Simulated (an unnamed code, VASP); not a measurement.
**Co in VASP and in the unnamed code**

INCAR

```
ALGO = Normal
DIPOL = 0.5 0.5 0.500
EDIFF = 1E-6
ENCUT = 520
IDIPOL = 3
ISIF = 2
ISMEAR = -1
ISPIN = 2
LASPH = True
LCHARG = False
LDIPOL = True
LMAXMIX = 4
LORBIT = 11
LREAL = False
LWAVE = False
MAGMOM = 1.7 1.7 1.7 1.7 1.7 1.7
NBANDS = 40
NELM = 150
PREC = Accurate
SIGMA = 0.05
```

File KPOINTS:

```
k-points
0
Gamma
  15 9 1
```

POSCAR

```
Co
1.0
    2.4295452198      0.0000000000      0.0000000000
    0.0000000000      3.9181164580      0.0000000000
    0.0000000000      0.0000000000     20.9094000000
Co
6
Direct
    0.7500000000      0.7500000000      0.3826019623
    0.2500000000      0.2500000000      0.4161442590
    0.2500000000      0.7500000000      0.4832288516
    0.7500000000      0.2500000000      0.5167711484
    0.7500000000      0.7500000000      0.5838557410
    0.2500000000      0.2500000000      0.6173980377
```

Input for the unnamed code:

```yaml
crystal:
  lattice:
    - [2.4295452198, 0.0, 0.0]
    - [0.0, 3.918116458, 0.0]
    - [0.0, 0.0, 20.9094]
  atoms:
    - { symbol: Co, position: [0.75, 0.75, 0.3826019623], spin: 1.7 }
    - { symbol: Co, position: [0.25, 0.25, 0.416144259], spin: 1.7 }
    - { symbol: Co, position: [0.25, 0.75, 0.4832288516], spin: 1.7 }
    - { symbol: Co, position: [0.75, 0.25, 0.5167711484], spin: 1.7 }
    - { symbol: Co, position: [0.75, 0.75, 0.583855741], spin: 1.7 }
    - { symbol: Co, position: [0.25, 0.25, 0.6173980377], spin: 1.7 }
magnetization:
  spin_polarized: true
kpoints:
  mp_grid: { grid: [15, 9, 1] }
scf:
  occupations: { method: fermi_dirac, width: 0.05 }
hamiltonian:
  xc: lda
  pseudopotentials: { kind: all_electron, lapw: { basis_error: 0.001 } }
output:
  forces: true
  stress: true
  eigenvalues: true
  populations: true
  dos: { projected: true, de: 0.2, e_range: [-14, 8] }
efield:
  axis: 3
  amplitude: 0
  dipole_correction: true
```

Alike in both runs: task single point; functional LDA; k mesh 15 × 9 × 1; occupations fermi-dirac, width 0.05 eV; collinear spin.

```csv
,VASP,unnamed code
version,VASP 6.6.1,unnamed code
potentials or method,"VASP PAW LDA potentials, release 64 (Co), cutoff 520 eV","all-electron LAPW, scalar-relativistic"
```

The unnamed code gave:

| Item | Value |
| --- | --- |
| rms of the force components (eV/Å) | 0.227 |
| net moment per atom (μB) | 1.65 |
| size of the moment on the site where the two differ most (μB) | 1.62 |

Task: Estimate VASP's values.

Result: rms of the force components (eV/Å): 0.229; net moment per atom (μB): 1.63; size of the moment on the site where the two differ most (μB): 1.56.

LDA's correlation is that of Perdew and Zunger in VASP and of Perdew and Wang (1992) in the unnamed code. Site moments also hang on the region over which each program counts them. Atom by atom the forces differ by 0.009 eV/Å (rms over components). The unnamed code ran all-electron here, and VASP with PAW potentials.

Cost of the runs:

- unnamed code: 5.1 min of wall time on 3 threads of an Intel Xeon Platinum 8488C (Sapphire Rapids), started by `dft run input.yaml --threads 3 --pin off --max-ram 9216MiB --backend cpu --events-out ev --progress --plain --runs-dir out`.

Each run was timed once on a shared host, so it is rough. A time includes anything else that the run computed. The unnamed code was a development build. These times show the scale of the cost.
